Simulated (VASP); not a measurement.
Input of a VASP 6.6.1 run:

The input INCAR:

```
SYSTEM = B6Br
PREC = Accurate
ENCUT = 500
EDIFF = 1E-6
ISMEAR = 0
SIGMA = 0.1
LREAL = .FALSE.
LASPH = .TRUE.
NELM = 120
ALGO = Normal
ISIF = 2
LWAVE = .FALSE.
LCHARG = .FALSE.
GGA = PE
NBANDS = 22
GGA_COMPAT = .FALSE.
```

File KPOINTS:

```
regular mesh
0
G
  4 4 4
  0 0 0
```

The input POSCAR:

```
B6Br
1.0
    4.2375331119      0.0000000000      0.0000000000
    0.0000000000      4.2375331119      0.0000000000
    0.0000000000      0.0000000000      4.2375331119
B Br
6 1
Direct
    0.1974320527      0.5000000000      0.5000000000
    0.5000000000      0.1974320527      0.5000000000
    0.8025679473      0.5000000000      0.5000000000
    0.5000000000      0.8025679473      0.5000000000
    0.5000000000      0.5000000000      0.1974320527
    0.5000000000      0.5000000000      0.8025679473
    0.0000000000      0.0000000000      0.0000000000
```

Potentials or basis: VASP PAW PBE potentials, release 64 (B, Br).

Launch:

```bash
$ cat potpaw_PBE.64/B/POTCAR potpaw_PBE.64/Br/POTCAR > POTCAR
$ mpirun -np 1 vasp_std > vasp.out
```

(1) What does it give for the band gap on the k mesh?

(2) Predict the largest force.

(3) Estimate the pressure.

## Answers

(1) zero (an odd number of electrons rules out a gap without spin polarisation).

(2) 0.013 eV/Å.

(3) 0.2 GPa.

Caveat: the k points lie up to 0.37 Å⁻¹ apart, too coarse for converged energies and pressures of a metal; an odd number of electrons without spin polarisation forces a metal; a magnetic or distorted state may lie lower.

Cost: the PBE single point behind this (7 atoms in its input) took 17 s of wall time on one MPI rank of Intel Xeon 8481C. The host was shared, so the time is rough.
